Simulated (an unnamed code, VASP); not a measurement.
One calculation of Sb, two programs

The input INCAR:

```
ALGO     = Normal         # electronic algorithm
EDIFF    = 1E-6           # SCF threshold, eV
ENCUT    = 500            # plane-wave cutoff, eV
GGA      = PS             # functional
GGA_COMPAT= F            
ISIF     = 2              # what is computed and relaxed
ISMEAR   = -1             # smearing method
LASPH    = T              # aspherical terms in the spheres
LCHARG   = F              # write CHGCAR
LREAL    = F              # projectors in reciprocal space
LWAVE    = F              # write WAVECAR
NBANDS   = 8              # bands
NELM     = 120            # most SCF steps
PREC     = Accurate       # precision mode
SIGMA    = 0.05           # smearing width, eV
```

The input KPOINTS:

```
k-points
0
Gamma
  14 14 14
```

The input POSCAR:

```
Sb
1.0
    3.0615687831      0.0000000000      0.0000000000
    0.0000000000      3.0615687831      0.0000000000
    0.0000000000      0.0000000000      3.0615687831
Sb
1
Direct
    0.0000000000      0.0000000000      0.0000000000
```

Input for the unnamed code:

```yaml
crystal:
  lattice:
    - [3.0615687831, 0.0, 0.0]
    - [0.0, 3.0615687831, 0.0]
    - [0.0, 0.0, 3.0615687831]
  atoms:
    - { symbol: Sb, position: [0.0, 0.0, 0.0] }
kpoints:
  mp_grid: { grid: [14, 14, 14] }
scf:
  occupations: { method: fermi_dirac, width: 0.05 }
hamiltonian:
  xc: pbesol
  pseudopotentials: { kind: all_electron, datasets: crystal }
output:
  forces: true
  stress: true
  eigenvalues: true
```

Change from the starting cell: volume scaled by 1, crystal datasets.

Alike in both runs: task single point; functional PBEsol; k mesh 14 × 14 × 14; occupations fermi-dirac, width 0.05 eV; no spin polarisation.

|  | VASP | unnamed code |
| --- | --- | --- |
| version | VASP 6.6.1 | unnamed code |
| potentials or method | VASP PAW PBE potentials, release 64 (Sb), cutoff 500 eV | all-electron PAW with datasets made for the crystal, scalar-relativistic |

VASP gave:

```
pressure (GPa) : 0.1
```

Which values does the unnamed code return?

Pressure (GPa): 0.0.

VASP's potentials were made for PBE, not for PBEsol. The unnamed code ran all-electron here, and VASP with PAW potentials.

Spin-orbit coupling is off throughout.

How long it took:

- unnamed code: 4.2 s of wall time on 1 thread of an Arm Neoverse V1, started by `dft run input.yaml --threads 1 --pin off --max-ram 2048MiB --backend cpu --events-out ev --progress --plain --runs-dir out`.

Each time is that of a single run on a host shared with other jobs, which can slow it. A run may also have computed things that aren't shown. The unnamed code was a development build. These times show the scale of the cost.
